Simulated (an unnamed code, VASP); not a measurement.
## SrTiO3: VASP beside the unnamed code

```
Sr Ti O
1.0
     3.93644    3.93644    7.87287
    -3.93644    7.87287    3.93644
    -3.93644   -3.93644    7.87287
Sr Ti O
12 12 36
Cartesian
  -3.9791 3.9067 7.8418
  -0.0436 -0.0306 3.9076
  -0.0430 -0.0297 7.8421
  -3.9796 -0.0307 7.8441
  -0.0433 3.9071 3.9058
  -0.0435 3.9059 7.8439
  -0.0432 3.9071 11.7785
  -3.9801 3.9055 11.7811
  -0.0430 7.8438 7.8421
  -0.0437 7.8416 11.7812
  -3.9803 7.8425 15.7171
  -3.9794 7.8430 3.9057
  -2.0240 1.9251 9.7963
  -2.0251 5.8599 9.7991
  -2.0239 5.8615 13.7334
  -2.0247 -2.0130 9.7993
  1.9125 1.9254 5.8603
  1.9117 1.9232 9.7994
  -2.0240 -2.0115 5.8600
  -2.0249 1.9234 13.7356
  1.9124 5.8613 9.7960
  -2.0247 1.9230 5.8627
  -5.9615 1.9231 9.7991
  -2.0240 5.8617 5.8602
  -1.8485 0.0413 9.7542
  -2.0487 3.9778 10.0027
  -1.8493 3.9776 13.6909
  -2.0477 7.9145 6.0662
  -1.8482 7.9145 9.7539
  -2.0477 7.9142 13.9394
  -5.7847 3.9779 9.7535
  1.8882 3.9778 6.0666
  2.0877 3.9779 9.7539
  -2.0479 0.0413 6.0665
  -2.0487 3.9779 2.1300
  -1.8490 3.9779 5.8186
  -1.8607 1.8816 11.8501
  -2.0360 6.0671 11.8500
  -1.8609 5.8177 15.7861
  -2.0366 -1.8055 11.8498
  2.0761 1.8815 7.9134
  -2.0366 -1.8054 3.9769
  -1.8604 -2.0551 7.9133
  1.9005 6.0672 7.9135
  -1.8610 1.8819 3.9772
  -2.0361 2.1304 7.9136
  -2.0362 6.0674 3.9770
  -1.8609 5.8184 7.9134
  0.0227 2.1072 9.7907
  0.0226 5.8425 9.9668
  -3.9139 2.1067 5.8550
  -3.9139 5.8434 13.9037
  0.0225 9.9806 9.7902
  -3.9139 5.8435 6.0308
  -3.9138 6.0440 9.7903
  0.0226 1.9062 13.9034
  0.0226 2.1073 1.9179
  0.0225 1.9065 6.0308
  -3.9139 1.9058 9.9668
  0.0225 6.0429 5.8548
```

Alike in both runs: functional PBE; k mesh 2 × 2 × 2; occupations gaussian, width 0.02 eV; no spin polarisation.

The unnamed code relaxed the structure, and its values are those at the end. VASP's run is a single point on that final structure, the one shown.

|  | VASP | unnamed code |
| --- | --- | --- |
| version | VASP 6.6.1 | unnamed code |
| potentials or method | VASP PAW PBE potentials, release 64 (Sr_sv, Ti_sv, O) | scalar-relativistic, plane waves, PAW |
| plane-wave cutoff (eV) | 520 | 420 |
| valence electrons in the cell | 480 | 480 |

VASP gave:

| Property | Result |
| --- | --- |
| gap on the k mesh at the Fermi level (eV) | 2.25 |
| least direct gap on the mesh (eV) | 2.25 |
| rms of the force components (eV/Å) | 0.020 |

Problem. Estimate the unnamed code's values.

Solution. gap on the k mesh at the Fermi level (eV): 2.28; least direct gap on the mesh (eV): 2.28; rms of the force components (eV/Å): 0.002.

The functional is the same, so the differences come from potentials, cutoffs and numerics.

How long it took:

- unnamed code: 233 s of wall time on 8 threads of an Arm Neoverse V2, started by `dft run input.yaml --threads 8 --pin off --max-ram 16384MiB --backend cpu --events-out ev --progress --plain --runs-dir out`.

Each run was timed once on a shared host, so it is rough. The unnamed code's time covers its whole relaxation, of 10 steps. The unnamed code was a development build.
